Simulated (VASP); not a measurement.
# NaTa2PdF11 (P-1) in VASP: single point with PBE

Aim: the single point of NaTa2PdF11 with PBE.

Program: VASP 6.6.1. These are calculated values, not measurements. Logs are shortened: lines on timing, memory, paths and dates and some standing lists are left out, and cuts for length are marked.

## Step 1: The cell of the first run

The typed cell holds 15 atoms: a = 7.775 Å, b = 5.712 Å, c = 5.711 Å, α = 106.72°, β = 69.41°, γ = 110.59°.

## Step 2: Single point, PBE

INCAR

```
  ALGO = Normal
  EDIFF = 1E-6
  ENCUT = 600
  GGA = PE
  GGA_COMPAT = False
  ISIF = 2
  ISMEAR = -5
  LASPH = True
  LCHARG = True
  LELF = True
  LREAL = False
  LVHAR = True
  LWAVE = False
  NBANDS = 71
  NELM = 120
  PREC = Accurate
  SIGMA = 0.1
```

KPOINTS

```
k-points
0
Gamma
  3 4 4
```

POSCAR

```
NaTa2PdF11
1.0
    5.7018600000     -1.9621830000      4.9086920000
   -0.7930090000      5.6568960000      0.0000000000
   -2.1616230000     -1.9621830000      4.9086920000
Na F Ta Pd
1 11 2 1
Direct
    0.0000000000      0.0000000000      0.0000000000
    0.3479000000      0.7396000000      0.2608000000
    0.6521000000      0.2604000000      0.7392000000
    0.5000000000      0.5000000000      0.5000000000
    0.6985000000      0.2033000000      0.2204000000
    0.3015000000      0.7967000000      0.7796000000
    0.9998000000      0.3344000000      0.3351000000
    0.0002000000      0.6656000000      0.6649000000
    0.3011000000      0.2207000000      0.2026000000
    0.6989000000      0.7793000000      0.7974000000
    0.1098000000      0.2662000000      0.7336000000
    0.8902000000      0.7338000000      0.2664000000
    0.2313000000      0.4993000000      0.5007000000
    0.7687000000      0.5007000000      0.4993000000
    0.5000000000      0.0000000000      0.0000000000
```

Potentials or basis: VASP PAW PBE potentials, release 64 (Na_pv, F, Ta_pv, Pd).

Launch:

```bash
$ cat potpaw_PBE.64/Na_pv/POTCAR potpaw_PBE.64/F/POTCAR potpaw_PBE.64/Ta_pv/POTCAR potpaw_PBE.64/Pd/POTCAR > POTCAR
$ mpirun -np 1 vasp_std > vasp.out
```

OUTCAR:

```text
EDIFF = 1E-6
   ENCUT = 600
   GGA = PE
   ISIF = 2
   ISMEAR = -5
   LASPH = True
   LREAL = False
   NELM = 120
   PREC = Accurate

 ion  position               nearest neighbor table
   1  0.000  0.000  0.000-  11 2.20  12 2.20   7 2.28   8 2.28
   2  0.348  0.740  0.261-  13 1.98  15 2.15
   3  0.652  0.260  0.739-  14 1.98  15 2.15
   4  0.500  0.500  0.500-  13 2.09  14 2.09
   5  0.699  0.203  0.220-  14 2.03  15 2.14
   6  0.301  0.797  0.780-  13 2.03  15 2.14
   7  1.000  0.334  0.335-  14 2.12  13 2.12   1 2.28
   8  0.000  0.666  0.665-  13 2.12  14 2.12   1 2.28
   9  0.301  0.221  0.203-  13 2.03  15 2.14
  10  0.699  0.779  0.797-  14 2.03  15 2.14
  11  0.110  0.266  0.734-  13 1.92   1 2.20
  12  0.890  0.734  0.266-  14 1.92   1 2.20
  13  0.231  0.499  0.501-  11 1.92   2 1.98   6 2.03   9 2.03   4 2.09   8 2.12   7 2.12  14 3.60

  14  0.769  0.501  0.499-  12 1.92   3 1.98   5 2.03  10 2.03   4 2.09   7 2.12   8 2.12  13 3.60

  15  0.500  0.000  0.000-   5 2.14   6 2.14   9 2.14  10 2.14   2 2.15   3 2.15

  LATTYP: Found a triclinic cell.
 ALAT       =     5.7122093474
 B/A-ratio  =     1.1934667112
 C/A-ratio  =     1.3611871487
 COS(alpha) =     0.0000253531
 COS(beta)  =     0.3517194817
 COS(gamma) =     0.5968784734

  Lattice vectors:

 A1 = (   0.7930090000,  -5.6568960000,   0.0000000000)
 A2 = (   2.9546320000,  -3.6947130000,  -4.9086920000)
 A3 = (   5.7018600000,  -1.9621830000,   4.9086920000)

Analysis of symmetry for initial positions (statically):
=====================================================================
 Subroutine PRICEL returns:
 Original cell was already a primitive cell.

 Routine SETGRP: Setting up the symmetry group for a
 triclinic supercell.

 Subroutine GETGRP returns: Found  2 space group operations
 (whereof  2 operations were pure point group operations)
 out of a pool of  2 trial point group operations.

The static configuration has the point symmetry S_2 .

Analysis of symmetry for dynamics (positions and initial velocities):
=====================================================================
 Subroutine PRICEL returns:
 Original cell was already a primitive cell.

 Routine SETGRP: Setting up the symmetry group for a
 triclinic supercell.

 Subroutine GETGRP returns: Found  2 space group operations
 (whereof  2 operations were pure point group operations)
 out of a pool of  2 trial point group operations.

The dynamic configuration has the point symmetry S_2 .

 Subroutine INISYM returns: Found  2 space group operations
 (whereof  2 operations are pure point group operations),
 and found     1 'primitive' translations

----------------------------------------------------------------------------------------

                                     Primitive cell

  volume of cell :     218.3529

  direct lattice vectors                    reciprocal lattice vectors
     5.701860000 -1.962183000  4.908692000     0.127170110  0.017827275  0.063127654
    -0.793009000  5.656896000  0.000000000     0.000000000  0.176775391  0.070663563
    -2.161623000 -1.962183000  4.908692000    -0.127170110 -0.017827275  0.140592604

  length of vectors
     7.775385954  5.712209347  5.711219946     0.143091402  0.190375623  0.190410947

  position of ions in fractional coordinates (direct lattice)
     0.000000000  0.000000000  0.000000000
     0.347900000  0.739600000  0.260800000
     0.652100000  0.260400000  0.739200000
     0.500000000  0.500000000  0.500000000
     0.698500000  0.203300000  0.220400000
     0.301500000  0.796700000  0.779600000
     0.999800000  0.334400000  0.335100000
     0.000200000  0.665600000  0.664900000
     0.301100000  0.220700000  0.202600000
     0.698900000  0.779300000  0.797400000
     0.109800000  0.266200000  0.733600000
     0.890200000  0.733800000  0.266400000
     0.231300000  0.499300000  0.500700000
     0.768700000  0.500700000  0.499300000
     0.500000000  0.000000000  1.000000000

  ion indices of the primitive-cell ions
   primitive index   ion index
                 1           1
                 2           2
                 3           3
                 4           4
                 5           5
                 6           6
                 7           7
                 8           8
                 9           9
                10          10
                11          11
                12          12
                13          13
                14          14
                15          15

----------------------------------------------------------------------------------------

 KPOINTS: k-points

Automatic generation of k-mesh.
 Grid dimensions read from file:
 generate k-points for:    3    4    4

 Generating k-lattice:

  Cartesian coordinates                     Fractional coordinates (reciprocal lattice)
     0.042390037  0.005942425  0.021042551     0.333333333  0.000000000  0.000000000
     0.000000000  0.044193848  0.017665891     0.000000000  0.250000000  0.000000000
    -0.031792528 -0.004456819  0.035148151    -0.000000000  0.000000000  0.250000000

  Length of vectors
     0.047697134  0.047593906  0.047602737

  Shift w.r.t. Gamma in fractional coordinates (k-lattice)
     0.000000000  0.000000000  0.000000000

 TETIRR: Found    144 inequivalent tetrahedra from      288

 Subroutine IBZKPT returns following result:
 ===========================================

 Found     26 irreducible k-points:

 Following reciprocal coordinates:
            Coordinates               Weight
  0.000000  0.000000  0.000000      1.000000
  0.333333  0.000000 -0.000000      2.000000
  0.000000  0.250000  0.000000      2.000000
  0.333333  0.250000  0.000000      2.000000
 -0.333333  0.250000  0.000000      2.000000
  0.000000  0.500000  0.000000      1.000000
[... 16 lines left out ...]
  0.333333  0.250000  0.500000      2.000000
 -0.333333  0.250000  0.500000      2.000000
 [... further k-points ...]
   k-points           NKPTS =     26   k-points in BZ     NKDIM =     26   number of bands    NBANDS=     71
   number of dos      NEDOS =    301   number of ions     NIONS =     15
   total plane-waves  NPLWV = 147456
   dimension x,y,z NGX =    64 NGY =   48 NGZ =   48
   dimension x,y,z NGXF=   128 NGYF=   96 NGZF=   96
   ions per type =               1  11   2   1
   NGX,Y,Z   is equivalent  to a cutoff of  13.68, 13.97, 13.97 a.u.
   NGXF,Y,Z  is equivalent  to a cutoff of  27.37, 27.94, 27.94 a.u.
 SYSTEM =  unknown system
   PREC   = accura    normal or accurate (medium, high low for compatibility)
   ISTART =      0    job   : 0-new  1-cont  2-samecut
   ICHARG =      2    charge: 1-file 2-atom 10-const
   ISPIN  =      1    spin polarized calculation?
   LNONCOLLINEAR =      F non collinear calculations
   LSORBIT =      F    spin-orbit coupling
   LASPH  =      T    aspherical Exc in radial PAW
   ENCUT  =  600.0 eV  44.10 Ry    6.64 a.u.  15.53 11.41 11.41*2*pi/ulx,y,z
   NELM   =    120;   NELMIN=  2; NELMDL= -5     # of ELM steps
   EDIFF  = 0.1E-05   stopping-criterion for ELM
   LREAL  =      F    real-space projection
   EDIFFG = 0.1E-04   stopping-criterion for IOM
   NSW    =      0    number of steps for IOM
   IBRION =     -1    ionic relax: 0-MD 1-quasi-New 2-CG
   NFREE  =      0    steps in history (QN), initial steepest desc. (CG)
   ISIF   =      2    stress and relaxation
   ISYM   =      2    0-nonsym 1-usesym 2-fastsym
   POTIM  = 0.5000    time-step for ionic-motion
   TEBEG  =    0.0;   TEEND  =   0.0 temperature during run
   PSTRESS=    0.0 pullay stress
   NELECT =     116.0000    total number of electrons
   NUPDOWN=      -1.0000    fix difference up-down
   EMIN   =  10.00;   EMAX   =-10.00  energy-range for DOS
   EFERMI =   0.00;   METHOD = LEGACY
   ISMEAR =    -5;   SIGMA  =   0.10  broadening in eV -4-tet -1-fermi 0-gaus
   EFERMI_NEDOS =   21; number of points for ismear=-14 and -15
   IALGO  =     38    algorithm
   IMIX   =      4    mixing-type and parameters
     AMIX     =   0.40;   BMIX     =  1.00
     AMIX_MAG =   1.60;   BMIX_MAG =  1.00
  volume/ion in A,a.u.               =      14.56        98.23
  Fermi-wavevector in a.u.,A,eV,Ry     =   1.325891  2.505571 23.918868  1.757987
  Thomas-Fermi vector in A             =   2.455318
   LORBIT       =      0    0 simple, 1 ext, 2 COOP (PROOUT), +10 PAW based schemes
   GGA     = PE    functional components
   LHFCALC =     F    Hartree Fock is set to
   AEXX    =    0.0000 exact exchange contribution
   IVDW    =     0    specifies the selected vdW correction
   LEPSILON=     F    determine dielectric tensor
   LRPA    =     F    only Hartree local field effects (RPA)
 non-spin polarized calculation
 Fermi weights with tetrahedron method with Bloechl corrections
  energy-cutoff  :      600.00
  volume of cell :      218.35
 maximum number of plane-waves:      7305
 NGX is ok and might be reduce to    64

 number of electron     116.0000009 magnetization

 Free energy of the ion-electron system (eV)
  ---------------------------------------------------
  ext. energy  EPLUGINS =         0.00000000
  ---------------------------------------------------
  free energy    TOTEN  =       -89.29397451 eV

  energy without entropy =      -89.29397451  energy(sigma->0) =      -89.29397451

 E-fermi :   2.9953     XC(G=0):  -9.0265

 val. band max:        3.0080642212   @ k =  -0.3333  -0.2500   0.2500
 cond. band min:       2.9586795752   @ k =  -0.0000   0.2500   0.5000
 fundamental gap:     -0.0493846460
 Fermi energy:         2.9953204595

 k-point     1 :       0.0000    0.0000    0.0000
  band No.  band energies     occupation
      1     -35.4345      2.00000
      2     -35.4312      2.00000
      3     -35.4092      2.00000
      4     -35.3346      2.00000
      5     -35.3289      2.00000
      6     -35.2706      2.00000
[... 62 lines left out ...]
     69       7.7467      0.00000
     70       8.5033      0.00000

 k-point     2 :       0.3333    0.0000   -0.0000
  band No.  band energies     occupation
      1     -35.4338      2.00000
      2     -35.4100      2.00000
      3     -35.4015      2.00000
      4     -35.3348      2.00000
      5     -35.3293      2.00000
      6     -35.3012      2.00000
[... 62 lines left out ...]
     69       7.5761      0.00000
     70       7.9137      0.00000

 k-point     3 :       0.0000    0.2500    0.0000
  band No.  band energies     occupation
      1     -35.4346      2.00000
      2     -35.4312      2.00000
      3     -35.4092      2.00000
      4     -35.3347      2.00000
      5     -35.3289      2.00000
      6     -35.2706      2.00000
[... 1522 lines left out ...]
     69       7.6854      0.00000
     70       7.8265      0.00000

 k-point    24 :      -0.3333    0.2500    0.5000
  band No.  band energies     occupation
      1     -35.4339      2.00000
      2     -35.4101      2.00000
      3     -35.4015      2.00000
      4     -35.3350      2.00000
      5     -35.3293      2.00000
      6     -35.3012      2.00000
[... 62 lines left out ...]
     69       7.3903      0.00000
     70       8.1160      0.00000

 [... further k-points ...]

 [bands above 70 left out]

------------------------ aborting loop because EDIFF is reached ----------------------------------------

  FORCE on cell =-STRESS in cart. coord.  units (eV):
  Direction    XX          YY          ZZ          XY          YZ          ZX
  --------------------------------------------------------------------------------------
  -------------------------------------------------------------------------------------
  Total        5.3310637      5.2153823      2.6702466      2.3074035     -2.8378546      1.6950714
  in kB       39.1169987     38.2681793     19.5930943     16.9307115    -20.8229277     12.4376876
  external PRESSURE =      32.3260908 kB  Pullay stress =       0.0000000 kB

 VOLUME and BASIS-vectors are now :
 -----------------------------------------------------------------------------
  energy-cutoff  :      600.00
  volume of cell :      218.35
      direct lattice vectors                 reciprocal lattice vectors
     5.701860000 -1.962183000  4.908692000     0.127170110  0.017827275  0.063127654
    -0.793009000  5.656896000  0.000000000     0.000000000  0.176775391  0.070663563
    -2.161623000 -1.962183000  4.908692000    -0.127170110 -0.017827275  0.140592604

 POSITION                                       TOTAL-FORCE (eV/Angst)
 -----------------------------------------------------------------------------------
      0.00000      0.00000      0.00000         0.000000     -0.000000     -0.000000
      0.83342      2.98946      2.98792        -1.446548     -1.512678      0.269120
      1.91381     -1.25693      6.82946         1.446548      1.512678     -0.269120
      1.37361      0.86626      4.90869         0.000000     -0.000000     -0.000000
      3.34511     -0.65300      4.51060         0.112723      0.787708      2.249862
     -0.59788      2.38553      5.30679        -0.112723     -0.787708     -2.249862
      4.71118     -0.72765      6.55261        -0.075156      0.093275      0.109590
     -1.96395      2.46018      3.26477         0.075156     -0.093275     -0.109590
      1.10387      0.26013      2.47251        -1.827042      1.372142      0.644232
      1.64336      1.47240      7.34488         1.827042     -1.372142     -0.644232
     -1.17080     -0.14904      4.13999        -0.380777     -0.328595      0.019878
      3.91803      1.88157      5.67739         0.380777      0.328595     -0.019878
     -0.15943      1.38817      3.59316         1.597760      0.939590      0.240809
      2.90666      0.34436      6.22422        -1.597760     -0.939590     -0.240809
      2.85093     -0.98109      2.45435         0.000000     -0.000000     -0.000000
 -----------------------------------------------------------------------------------
    total drift:                                0.000000     -0.000000     -0.000000

  FREE ENERGIE OF THE ION-ELECTRON SYSTEM (eV)
  ---------------------------------------------------
  free  energy   TOTEN  =       -89.2939745075 eV

  energy  without entropy=      -89.2939745075  energy(sigma->0) =      -89.29397451
```

Wall time 55 min (1 thread of Intel Xeon Platinum 8259CL at 2.50GHz (Skylake/Cascade Lake), shared host); peak memory 0.66 GiB.

What came out:

* Free energy: -89.2940 eV
* Pressure: 3.2 GPa
* Largest force: 2.386 eV/Å
* Band gap on the k mesh: zero (bands 58 and 59 overlap by 0.13 eV)

Forces on the atoms (eV/Å):
```
Na   0.000  0.000  0.000
F   -1.447 -1.513  0.269
F    1.447  1.513 -0.269
F    0.000  0.000  0.000
F    0.113  0.788  2.250
F   -0.113 -0.788 -2.250
F   -0.075  0.093  0.110
F    0.075 -0.093 -0.110
F   -1.827  1.372  0.644
F    1.827 -1.372 -0.644
F   -0.381 -0.329  0.020
F    0.381  0.329 -0.020
Ta   1.598  0.940  0.241
Ta  -1.598 -0.940 -0.241
Pd   0.000  0.000  0.000
```

Caveat: the cell stands under pressure; spin-orbit coupling is left out, which moves the levels of the heavy elements; forces of over 1 eV/Å act on the atoms, so gaps and moduli don't describe the material at rest; tetrahedron occupations give inexact forces and stress in metals.
